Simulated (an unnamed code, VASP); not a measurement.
**As3I: VASP beside the unnamed code**

```
As I
1.0
     4.98387    0.00000    0.00000
     0.00000    4.98387    0.00000
     0.00000    0.00000    3.61046
As I
3 1
Direct
  0.00000 0.50000 0.50000
  0.50000 0.00000 0.50000
  0.50000 0.50000 0.00000
  0.00000 0.00000 0.00000
```

Alike in both runs: functional PBE; k mesh 4 × 4 × 6; occupations gaussian, width 0.1 eV; no spin polarisation.

The unnamed code relaxed the structure, and its values are those at the end. VASP's run is a single point on that final structure, the one shown.

```csv
,VASP,unnamed code
version,VASP 6.6.1,unnamed code
potentials or method,"VASP PAW PBE potentials, release 64 (As, I)","scalar-relativistic, plane waves, PAW"
plane-wave cutoff (eV),520,420
valence electrons in the cell,22,62
```

|  | VASP | unnamed code | unnamed code less VASP |
| --- | --- | --- | --- |
| gap on the k mesh at the Fermi level (eV) | none | none | - |
| pressure (GPa) | -0.1 | -0.1 | +0.02 |

A gap of «none» marks a metal or a gap that the smearing closes. With one functional, cell and mesh, what is left measures potentials, basis and numerics. VASP's potentials hold 22 valence electrons a cell and the unnamed code's 62, so a difference there can come from the potentials and not from the codes.

Spin-orbit coupling is off throughout.

How long it took:

|  | VASP | unnamed code |
| --- | --- | --- |
| wall time | not given | 23 s |
| run on | 1 core | 1 thread |
| processor | Intel Xeon Platinum 8488C (Sapphire Rapids) | Arm Neoverse V1 |
| launch command | `mpirun -np 1 vasp_std > vasp.out` | `dft run input.yaml --threads 1 --pin off --max-ram 2560MiB --backend cpu --events-out ev --progress --plain --runs-dir out` |

Each time is that of a single run on a shared host, so it is rough. The unnamed code's time covers its whole relaxation, of 4 steps. The unnamed code was a development build. These times show the scale of the cost.
